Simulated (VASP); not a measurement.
# ZnS (I-4m2) in VASP: further runs

The runs below take ZnS through single point, with r2SCAN.

Everything below comes from runs of VASP 6.6.1. Logs are shortened: lines on timing, memory, paths and dates and some standing lists are left out, and cuts for length are marked.

## Step 1: The cell of the first run

It takes space group I-4m2 (No. 119, tetragonal). Conventional cell: a = 3.773 Å, b = 3.773 Å, c = 5.453 Å, α = 90.00°, β = 90.00°, γ = 90.00°. Zn (site symmetry -4m2) has 4 S at 2.33 Å within 3.1 Å. S (site symmetry -4m2) has 4 Zn at 2.33 Å within 3.1 Å.

## Step 2: Single point, r2SCAN (in-plane strain -0.01, then relaxed in part)

POSCAR

```
ZnS
1.0
    2.6675717411      2.6675717411      0.0000000000
   -2.6675717411      2.6675717411      0.0000000000
    0.0000000000      2.6675717411      2.7263962035
Zn S
1 1
Direct
    0.7500000000      0.2500000000      0.5000000000
    0.0000000000      0.0000000000      0.0000000000
```

INCAR.step1

```
  ALGO = Normal
  EDIFF = 1E-4
  ENCUT = 520
  GGA = PE
  ISMEAR = 0
  LASPH = True
  LCHARG = False
  LREAL = False
  LWAVE = True
  NBANDS = 16
  NELM = 100
  PREC = Accurate
  SIGMA = 0.01
```

INCAR.step2

```
  ALGO = Normal
  EDIFF = 1E-6
  ENCUT = 520
  ISIF = 2
  ISMEAR = 0
  ISTART = 1
  LASPH = True
  LCHARG = False
  LMIXTAU = True
  LREAL = False
  LWAVE = False
  METAGGA = R2SCAN
  NBANDS = 16
  NELM = 100
  PREC = Accurate
  SIGMA = 0.01
```

KPOINTS

```
k-points
0
Gamma
  8 8 8
```

Potentials or basis: VASP PAW PBE potentials, release 64 (Zn, S).

Command:

```bash
$ cat potpaw_PBE.64/Zn/POTCAR potpaw_PBE.64/S/POTCAR > POTCAR
$ cp INCAR.step1 INCAR
$ mpirun -np 1 vasp_std > vasp.out
$ cp INCAR.step2 INCAR
$ mpirun -np 1 vasp_std > vasp.out
```

OUTCAR:

```text
EDIFF = 1E-6
   ENCUT = 520
   ISIF = 2
   ISMEAR = 0
   ISTART = 1
   LASPH = True
   LREAL = False
   METAGGA = R2SCAN
   NELM = 100
   PREC = Accurate

 ion  position               nearest neighbor table
   1  0.750  0.250  0.500-   2 2.33   2 2.33   2 2.33   2 2.33
   2  0.000  0.000  0.000-   1 2.33   1 2.33   1 2.33   1 2.33

  LATTYP: Found a body centered tetragonal cell.
 ALAT       =     3.7725161349
 C/A-ratio  =     1.4453993600

  Lattice vectors:

 A1 = (   2.6675717411,   0.0000000000,  -2.7263962035)
 A2 = (  -2.6675717411,   0.0000000000,  -2.7263962035)
 A3 = (   0.0000000000,   2.6675717411,   2.7263962035)

Analysis of symmetry for initial positions (statically):
=====================================================================
 Subroutine PRICEL returns:
 Original cell was already a primitive cell.

 Routine SETGRP: Setting up the symmetry group for a
 body centered tetragonal supercell.

 Subroutine GETGRP returns: Found  8 space group operations
 (whereof  8 operations were pure point group operations)
 out of a pool of 16 trial point group operations.

The static configuration has the point symmetry D_2d.

Analysis of symmetry for dynamics (positions and initial velocities):
=====================================================================
 Subroutine PRICEL returns:
 Original cell was already a primitive cell.

 Routine SETGRP: Setting up the symmetry group for a
 body centered tetragonal supercell.

 Subroutine GETGRP returns: Found  8 space group operations
 (whereof  8 operations were pure point group operations)
 out of a pool of 16 trial point group operations.

The dynamic configuration has the point symmetry D_2d.

 Subroutine INISYM returns: Found  8 space group operations
 (whereof  8 operations are pure point group operations),
 and found     1 'primitive' translations

----------------------------------------------------------------------------------------

                                     Primitive cell

  volume of cell :      38.8017

  direct lattice vectors                    reciprocal lattice vectors
     2.667571741  2.667571741  0.000000000     0.187436384  0.187436384 -0.183392274
    -2.667571741  2.667571741  0.000000000    -0.187436384  0.187436384 -0.183392274
     0.000000000  2.667571741  2.726396203     0.000000000  0.000000000  0.366784548

  length of vectors
     3.772516135  3.772516135  3.814338115     0.322331385  0.322331385  0.366784548

  position of ions in fractional coordinates (direct lattice)
     0.750000000  0.250000000  0.500000000
     0.000000000  0.000000000  0.000000000

  ion indices of the primitive-cell ions
   primitive index   ion index
                 1           1
                 2           2

----------------------------------------------------------------------------------------

 KPOINTS: k-points

Automatic generation of k-mesh.
 Grid dimensions read from file:
 generate k-points for:    8    8    8

 Generating k-lattice:

  Cartesian coordinates                     Fractional coordinates (reciprocal lattice)
     0.023429548  0.023429548 -0.022924034     0.125000000  0.000000000  0.000000000
    -0.023429548  0.023429548 -0.022924034     0.000000000  0.125000000  0.000000000
     0.000000000  0.000000000  0.045848069     0.000000000  0.000000000  0.125000000

  Length of vectors
     0.040291423  0.040291423  0.045848069

  Shift w.r.t. Gamma in fractional coordinates (k-lattice)
     0.000000000  0.000000000  0.000000000

 Subroutine IBZKPT returns following result:
 ===========================================

 Found     59 irreducible k-points:

 Following reciprocal coordinates:
            Coordinates               Weight
  0.000000  0.000000  0.000000      1.000000
  0.125000  0.000000  0.000000      8.000000
  0.250000  0.000000  0.000000      8.000000
  0.375000  0.000000  0.000000      8.000000
  0.500000  0.000000  0.000000      4.000000
  0.125000  0.125000  0.000000      8.000000
[... 16 lines left out ...]
  0.250000  0.000000  0.125000      4.000000
  0.375000  0.000000  0.125000      8.000000
 [... further k-points ...]
   k-points           NKPTS =     59   k-points in BZ     NKDIM =     59   number of bands    NBANDS=     16
   number of dos      NEDOS =    301   number of ions     NIONS =      2
   total plane-waves  NPLWV =  21952
   dimension x,y,z NGX =    28 NGY =   28 NGZ =   28
   dimension x,y,z NGXF=    56 NGYF=   56 NGZF=   56
   ions per type =               1   1
   NGX,Y,Z   is equivalent  to a cutoff of  12.34, 12.34, 12.20 a.u.
   NGXF,Y,Z  is equivalent  to a cutoff of  24.68, 24.68, 24.41 a.u.
 SYSTEM =  unknown system
   PREC   = accura    normal or accurate (medium, high low for compatibility)
   ISTART =      1    job   : 0-new  1-cont  2-samecut
   ICHARG =      0    charge: 1-file 2-atom 10-const
   ISPIN  =      1    spin polarized calculation?
   LNONCOLLINEAR =      F non collinear calculations
   LSORBIT =      F    spin-orbit coupling
   LASPH  =      T    aspherical Exc in radial PAW
   ENCUT  =  520.0 eV  38.22 Ry    6.18 a.u.   7.01  7.01  7.09*2*pi/ulx,y,z
   NELM   =    100;   NELMIN=  2; NELMDL=  0     # of ELM steps
   EDIFF  = 0.1E-05   stopping-criterion for ELM
   LREAL  =      F    real-space projection
   EDIFFG = 0.1E-04   stopping-criterion for IOM
   NSW    =      0    number of steps for IOM
   IBRION =     -1    ionic relax: 0-MD 1-quasi-New 2-CG
   NFREE  =      0    steps in history (QN), initial steepest desc. (CG)
   ISIF   =      2    stress and relaxation
   ISYM   =      2    0-nonsym 1-usesym 2-fastsym
   POTIM  = 0.5000    time-step for ionic-motion
   TEBEG  =    0.0;   TEEND  =   0.0 temperature during run
   PSTRESS=    0.0 pullay stress
   NELECT =      18.0000    total number of electrons
   NUPDOWN=      -1.0000    fix difference up-down
   EMIN   =  10.00;   EMAX   =-10.00  energy-range for DOS
   EFERMI =   0.00;   METHOD = LEGACY
   ISMEAR =     0;   SIGMA  =   0.01  broadening in eV -4-tet -1-fermi 0-gaus
   EFERMI_NEDOS =   21; number of points for ismear=-14 and -15
   IALGO  =     38    algorithm
   IMIX   =      4    mixing-type and parameters
     AMIX     =   0.40;   BMIX     =  1.00
     AMIX_MAG =   1.60;   BMIX_MAG =  1.00
  volume/ion in A,a.u.               =      19.40       130.92
  Fermi-wavevector in a.u.,A,eV,Ry     =   1.267307  2.394864 21.851879  1.606068
  Thomas-Fermi vector in A             =   2.400462
   LORBIT       =      0    0 simple, 1 ext, 2 COOP (PROOUT), +10 PAW based schemes
   METAGGA = R2SCAN    functional components
   LHFCALC =     F    Hartree Fock is set to
   AEXX    =    0.0000 exact exchange contribution
   IVDW    =     0    specifies the selected vdW correction
   LEPSILON=     F    determine dielectric tensor
   LRPA    =     F    only Hartree local field effects (RPA)
 non-spin polarized calculation
 Gauss-broadening in eV      SIGMA  =   0.01
  energy-cutoff  :      520.00
  volume of cell :       38.80
 maximum number of plane-waves:      1062
   NGX = 13   NGY = 13   NGZ = 15

 number of electron      18.0000016 magnetization

 Free energy of the ion-electron system (eV)
  ---------------------------------------------------
  ext. energy  EPLUGINS =         0.00000000
  ---------------------------------------------------
  free energy    TOTEN  =       -18.86401926 eV

  energy without entropy =      -18.86401926  energy(sigma->0) =      -18.86401926

 E-fermi :   2.0565     XC(G=0): -10.3690

 val. band max:        2.0160678662   @ k =   0.0000   0.0000   0.0000
 cond. band min:       4.7398341444   @ k =   0.0000   0.0000   0.0000
 fundamental gap:      2.7237662782
 Fermi energy:         2.0565416564

 k-point     1 :       0.0000    0.0000    0.0000
  band No.  band energies     occupation
      1     -11.8067      2.00000
      2      -4.5867      2.00000
      3      -4.5735      2.00000
      4      -4.5734      2.00000
      5      -4.0139      2.00000
      6      -4.0086      2.00000
[... 8 lines left out ...]
     15      14.5023      0.00000
     16      14.6434      0.00000

 k-point     2 :       0.1250    0.0000    0.0000
  band No.  band energies     occupation
      1     -11.6838      2.00000
      2      -4.5780      2.00000
      3      -4.5576      2.00000
      4      -4.5500      2.00000
      5      -4.0148      2.00000
      6      -4.0110      2.00000
[... 8 lines left out ...]
     15      13.8422      0.00000
     16      15.4334      0.00000

 k-point     3 :       0.2500    0.0000    0.0000
  band No.  band energies     occupation
      1     -11.3625      2.00000
      2      -4.5277      2.00000
      3      -4.5071      2.00000
      4      -4.4976      2.00000
      5      -4.0100      2.00000
      6      -4.0090      2.00000
[... 8 lines left out ...]
     15      13.5595      0.00000
     16      14.8579      0.00000

 k-point     4 :       0.3750    0.0000    0.0000
  band No.  band energies     occupation
      1     -10.9975      2.00000
      2      -4.4717      2.00000
      3      -4.4540      2.00000
      4      -4.2932      2.00000
      5      -3.9960      2.00000
      6      -3.9886      2.00000
[... 8 lines left out ...]
     15      14.6703      0.00000
     16      14.8057      0.00000
[... 324 lines left out ...]
 k-point    22 :       0.0000    0.0000    0.1250
  band No.  band energies     occupation
      1     -11.6470      2.00000
      2      -4.6049      2.00000
      3      -4.5305      2.00000
      4      -4.5304      2.00000
      5      -4.0319      2.00000
      6      -3.9975      2.00000
[... 8 lines left out ...]
     15      14.7043      0.00000
     16      15.9198      0.00000

 k-point    23 :       0.2500    0.0000    0.1250
  band No.  band energies     occupation
      1     -11.4904      2.00000
      2      -4.5699      2.00000
      3      -4.5210      2.00000
      4      -4.5138      2.00000
      5      -4.0267      2.00000
      6      -3.9975      2.00000
[... 8 lines left out ...]
     15      13.9767      0.00000
     16      16.4815      0.00000

 k-point    24 :       0.3750    0.0000    0.1250
  band No.  band energies     occupation
      1     -11.1481      2.00000
      2      -4.4910      2.00000
      3      -4.4649      2.00000
      4      -4.4467      2.00000
      5      -4.0287      2.00000
      6      -3.9734      2.00000
[... 8 lines left out ...]
     15      15.1225      0.00000
     16      15.8879      0.00000

 [... further k-points ...]

------------------------ aborting loop because EDIFF is reached ----------------------------------------

  FORCE on cell =-STRESS in cart. coord.  units (eV):
  Direction    XX          YY          ZZ          XY          YZ          ZX
  --------------------------------------------------------------------------------------
  -------------------------------------------------------------------------------------
  Total        0.2381547      0.2381547      0.0171946      0.0000000      0.0000000      0.0000000
  in kB        9.8337376      9.8337376      0.7099889      0.0000000      0.0000000      0.0000000
  external PRESSURE =       6.7924880 kB  Pullay stress =       0.0000000 kB

 VOLUME and BASIS-vectors are now :
 -----------------------------------------------------------------------------
  energy-cutoff  :      520.00
  volume of cell :       38.80
      direct lattice vectors                 reciprocal lattice vectors
     2.667571741  2.667571741  0.000000000     0.187436384  0.187436384 -0.183392274
    -2.667571741  2.667571741  0.000000000    -0.187436384  0.187436384 -0.183392274
     0.000000000  2.667571741  2.726396203     0.000000000  0.000000000  0.366784548

 POSITION                                       TOTAL-FORCE (eV/Angst)
 -----------------------------------------------------------------------------------
      1.33379      4.00136      1.36320        -0.000000     -0.000000      0.000000
      0.00000      0.00000      0.00000         0.000000      0.000000      0.000000
 -----------------------------------------------------------------------------------
    total drift:                                0.000028      0.000000     -0.000000

  FREE ENERGIE OF THE ION-ELECTRON SYSTEM (eV)
  ---------------------------------------------------
  free  energy   TOTEN  =       -18.8640192571 eV

  energy  without entropy=      -18.8640192571  energy(sigma->0) =      -18.86401926
```

Wall time 2.3 min (1 thread of AMD EPYC 7R13 (Zen 3), shared host); peak memory 0.15 GiB.

What came out:

| Quantity | Value |
| --- | --- |
| Free energy | -18.8640 eV |
| Pressure | 0.7 GPa |
| Band gap on the k mesh | 2.72 eV |

Caveat: the cell differs from its parent crystal (in-plane strain -0.01, then relaxed in part); the PAW data sets were made with another functional, which shifts forces and pressure a little.

## Step 3: Single point, r2SCAN (in-plane strain -0.01)

POSCAR: that of step 2 with these lines changed.

```diff
@@ -4,3 +4,3 @@
    -2.6675717411      2.6675717411      0.0000000000
-    0.0000000000      2.6675717411      2.7263962035
+    0.0000000000      2.6675717411      2.7106840116
 Zn S
```

INCAR.step1

```
ALGO     = Normal         # electronic algorithm
EDIFF    = 1E-4           # SCF threshold, eV
ENCUT    = 520            # plane-wave cutoff, eV
GGA      = PE             # functional
ISMEAR   = 0              # smearing method
LASPH    = T              # aspherical terms in the spheres
LCHARG   = F              # write CHGCAR
LREAL    = F              # projectors in reciprocal space
LWAVE    = T              # write WAVECAR
NBANDS   = 16             # bands
NELM     = 100            # most SCF steps
PREC     = Accurate       # precision mode
SIGMA    = 0.01           # smearing width, eV
```

INCAR.step2

```
ALGO     = Normal         # electronic algorithm
EDIFF    = 1E-7           # SCF threshold, eV
ENCUT    = 520            # plane-wave cutoff, eV
ISIF     = 2              # what is computed and relaxed
ISMEAR   = 0              # smearing method
ISTART   = 1            
LASPH    = T              # aspherical terms in the spheres
LCHARG   = F              # write CHGCAR
LMIXTAU  = T            
LREAL    = F              # projectors in reciprocal space
LWAVE    = F              # write WAVECAR
METAGGA  = R2SCAN         # meta-GGA
NBANDS   = 16             # bands
NELM     = 100            # most SCF steps
PREC     = Accurate       # precision mode
SIGMA    = 0.01           # smearing width, eV
```

KPOINTS is that of step 2.

Potentials or basis: VASP PAW PBE potentials, release 64 (Zn, S).

Command:

```bash
$ cat potpaw_PBE.64/Zn/POTCAR potpaw_PBE.64/S/POTCAR > POTCAR
$ cp INCAR.step1 INCAR
$ mpirun -np 1 vasp_std > vasp.out
$ cp INCAR.step2 INCAR
$ mpirun -np 1 vasp_std > vasp.out
```

OUTCAR:

```text
EDIFF = 1E-7
   ENCUT = 520
   ISIF = 2
   ISMEAR = 0
   ISTART = 1
   LASPH = T
   LREAL = F
   METAGGA = R2SCAN
   NELM = 100
   PREC = Accurate

 ion  position               nearest neighbor table
   1  0.750  0.250  0.500-   2 2.32   2 2.32   2 2.32   2 2.32
   2  0.000  0.000  0.000-   1 2.32   1 2.32   1 2.32   1 2.32

  LATTYP: Found a body centered tetragonal cell.
 ALAT       =     3.7725161349
 C/A-ratio  =     1.4370695391

  Lattice vectors:

[... 640 lines left out ...]

 [... further k-points ...]

------------------------ aborting loop because EDIFF is reached ----------------------------------------

  FORCE on cell =-STRESS in cart. coord.  units (eV):
  Direction    XX          YY          ZZ          XY          YZ          ZX
  --------------------------------------------------------------------------------------
  -------------------------------------------------------------------------------------
  Total        0.3327675      0.3327675      0.1749278      0.0000000      0.0000000      0.0000000
  in kB       13.8200751     13.8200751      7.2648776      0.0000000      0.0000000      0.0000000
  external PRESSURE =      11.6350093 kB  Pullay stress =       0.0000000 kB

 VOLUME and BASIS-vectors are now :
 -----------------------------------------------------------------------------
  energy-cutoff  :      520.00
  volume of cell :       38.58
      direct lattice vectors                 reciprocal lattice vectors
     2.667571741  2.667571741  0.000000000     0.187436384  0.187436384 -0.184455288
    -2.667571741  2.667571741  0.000000000    -0.187436384  0.187436384 -0.184455288
     0.000000000  2.667571741  2.710684012     0.000000000  0.000000000  0.368910576

 POSITION                                       TOTAL-FORCE (eV/Angst)
 -----------------------------------------------------------------------------------
      1.33379      4.00136      1.35534         0.000000      0.000000      0.000000
      0.00000      0.00000      0.00000        -0.000000     -0.000000      0.000000
 -----------------------------------------------------------------------------------
    total drift:                                0.000022      0.000000     -0.000000

  FREE ENERGIE OF THE ION-ELECTRON SYSTEM (eV)
  ---------------------------------------------------
  free  energy   TOTEN  =       -18.8635143660 eV

  energy  without entropy=      -18.8635143660  energy(sigma->0) =      -18.86351437
```

OSZICAR.step1:

```text
N       E                     dE             d eps       ncg     rms          rms(c)
DAV:   1     0.834234999308E+02    0.83423E+02   -0.86461E+03  1888   0.135E+03
DAV:   2    -0.189071783533E+01   -0.85314E+02   -0.79406E+02  2120   0.262E+02
DAV:   3    -0.720761218908E+01   -0.53169E+01   -0.52893E+01  2392   0.612E+01
DAV:   4    -0.725982655446E+01   -0.52214E-01   -0.52203E-01  2280   0.634E+00
DAV:   5    -0.726035876184E+01   -0.53221E-03   -0.53220E-03  2456   0.612E-01    0.716E+00
DAV:   6    -0.685311980610E+01    0.40724E+00   -0.73734E-01  2792   0.304E+01    0.557E+00
DAV:   7    -0.683200987129E+01    0.21110E-01   -0.25907E-01  2336   0.464E+00    0.282E+00
DAV:   8    -0.683126359725E+01    0.74627E-03   -0.53028E-03  2480   0.946E-01    0.748E-01
DAV:   9    -0.683147534272E+01   -0.21175E-03   -0.13119E-03  2336   0.286E-01    0.937E-02
DAV:  10    -0.683163775602E+01   -0.16241E-03   -0.21461E-04  2232   0.111E-01    0.352E-02
DAV:  11    -0.683163244545E+01    0.53106E-05   -0.26678E-05  1240   0.451E-02
   1 F= -.68316324E+01 E0= -.68316324E+01  d E =-.139729E-22
```

It took 2.7 min on 1 thread of AMD EPYC 7R13 (Zen 3), shared host; peak memory 0.15 GiB.

What came out:

```yaml
Free_energy: -18.8635 eV
Pressure: 1.2 GPa
Band_gap_on_the_k_mesh: 2.76 eV
```

Stress tensor (GPa, compression positive):
```
1.38 0.00 0.00
0.00 1.38 0.00
0.00 0.00 0.73
```

Levels at points of the mesh, in eV from the valence-band top:
```tsv
k point	band 6	band 7	band 8	band 9	band 10	band 11	band 12	band 13
(0.00, 0.00, 0.00)	-6.03	-0.06	0.00	0.00	2.76	6.87	6.87	6.87
(0.50, 0.00, 0.00)	-5.83	-5.57	-0.99	-0.89	3.84	7.29	7.43	9.49
(0.50, 0.50, 0.00)	-5.80	-4.69	-2.43	-2.40	3.63	4.40	11.98	12.87
(0.00, 0.00, 0.50)	-5.83	-4.79	-2.33	-2.33	3.72	4.57	11.79	12.99
```

Caveat: the cell differs from its parent crystal (in-plane strain -0.01); the PAW data sets were made with another functional, which shifts forces and pressure a little.

[end of part 1 of 2]
